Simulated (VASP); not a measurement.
Ta3AsAu2O13:

```
Ta As Au O
1.0
     5.45204    0.00000    0.00000
    -2.72602    4.72161    0.00000
     0.00000    0.00000    9.57902
Ta As Au O
3 1 2 13
Cartesian
  0.0000 0.0000 1.8591
  0.0000 0.0000 7.7199
  2.7260 1.5739 0.0000
  0.0000 0.0000 4.7895
  0.0000 3.1478 2.6273
  0.0000 3.1478 6.9517
  0.0000 0.0000 0.0000
  -1.3422 4.5861 3.4870
  -0.5745 1.2662 3.4870
  1.9167 3.5909 3.4870
  -1.3422 4.5861 6.0921
  -0.5745 1.2662 6.0921
  1.9167 3.5909 6.0921
  1.1852 1.5782 8.2230
  3.4927 0.2373 8.2230
  3.5002 2.9061 8.2230
  1.1852 1.5782 1.3560
  3.4927 0.2373 1.3560
  3.5002 2.9061 1.3560
```

Base run:

```yaml
Program: VASP 6.6.1
Functional: PBE
Potentials_or_basis: VASP PAW PBE potentials, release 64 (Ta_pv, As, Au, O)
Cutoff: 520 eV
k_mesh: 4 × 4 × 2
Occupations: fermi-dirac, width 0.05 eV
Spin: no spin polarisation
Hubbard_terms: Au d U = 6.0 eV, Ta d U = 6.0 eV
```

Its results: band gap on the k mesh zero (bands 69 and 70 overlap by 0.04 eV); pressure 5.6 GPa; largest force 1.558 eV/Å.

**Question.** The run is repeated on the same cell with these changes: k mesh from 4 × 4 × 2 to 5 × 5 × 3; hubbard terms from Au d U = 6.0 eV, Ta d U = 6.0 eV to none. What comes out?

**Answer.** Band gap on the k mesh zero (bands 69 and 70 overlap by 0.03 eV); pressure 0.4 GPa; largest force 0.301 eV/Å.

Several settings changed at once.

Caveats: spin-orbit coupling is left out, which moves the levels of the heavy elements; the cell stands under pressure (at least some runs); U without spin polarisation on a metal has little footing (at least some runs); forces of over 1 eV/Å act on the atoms, so gaps and moduli don't describe the material at rest (at least some runs).

Wall time of the runs with 19 atoms in the input: PBE+U single point, 13 min on one MPI rank of Intel Xeon Platinum 8488C (Sapphire Rapids); PBE single point, 22 min on one MPI rank of AMD EPYC (Zen 3). Launch command: `mpirun -np 1 vasp_std > vasp.out`. This isn't a like-for-like benchmark. The hosts were shared with other jobs.
